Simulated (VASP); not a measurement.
A run of VASP 6.6.1 is set up as follows.

Contents of POSCAR:

```
WSeS
1.0
    3.2057221579      0.0000000000      0.0000000000
   -1.6028610789      2.7762368262      0.0000000000
    0.0000000000      0.0000000000     21.4000000000
S W Se
1 1 1
Direct
    0.6666666667      0.3333333333      0.3470220609
    0.3333333333      0.6666666667      0.4189962060
    0.6666666667      0.3333333333      0.4988124144
```

File INCAR.step1:

```
SYSTEM = WSeS
  PREC = Accurate
  ENCUT = 400
  EDIFF = 1E-5
  ISMEAR = 0
  SIGMA = 0.04
  LREAL = .False.
  LASPH = .True.
  NELM = 120
  ALGO = Normal
  ISIF = 2
  LWAVE = .True.
  LDIPOL = .True.
  IDIPOL = 3
  DIPOL = 0.5 0.5 0.422
  NBANDS = 20
  GGA = PE
  GGA_COMPAT = .False.
  NELMDL = -8
```

INCAR.step2

```
SYSTEM = WSeS
  PREC = Accurate
  ENCUT = 400
  EDIFF = 1E-6
  ISMEAR = 0
  SIGMA = 0.04
  LREAL = .False.
  LASPH = .True.
  NELM = 120
  ALGO = Normal
  ISIF = 2
  LWAVE = .False.
  LCHARG = .True.
  LDIPOL = .True.
  IDIPOL = 3
  DIPOL = 0.5 0.5 0.422
  GGA = PE
  LHFCALC = .True.
  HFSCREEN = 0.2079
  PRECFOCK = Normal
  LELF = .True.
  LVHAR = .True.
  LVACPOTAV = .True.
  NBANDS = 20
  ISTART = 1
  GGA_COMPAT = .False.
```

Contents of KPOINTS:

```
regular mesh
0
Gamma
  6 6 1
  0 0 0
```

Potentials or basis: VASP PAW PBE potentials, release 64 (S, W_sv, Se).

Command:

```console
$ cat potpaw_PBE.64/S/POTCAR potpaw_PBE.64/W_sv/POTCAR potpaw_PBE.64/Se/POTCAR > POTCAR
$ cp INCAR.step1 INCAR
$ mpirun -np 1 vasp_std > vasp.out
$ cp INCAR.step2 INCAR
$ mpirun -np 1 vasp_std > vasp.out
```

Task: Predict the band gap on the k mesh.

Result: 2.35 eV.

Task: Predict the largest force.

Result: 0.243 eV/Å.

Forces on the atoms (eV/Å):
```
S    0.000  0.000  0.243
W    0.000  0.000 -0.032
Se   0.000  0.000 -0.211
```

Caveat: the PAW data sets were made with another functional, which shifts forces and pressure a little; spin-orbit coupling is left out, which moves the levels of the heavy elements.

Run time: the HSE06 single point behind this (3 atoms in its input) needed 12 min of wall time on one MPI rank of virtual AMD Turin. The host was shared with other jobs, which can slow a run.
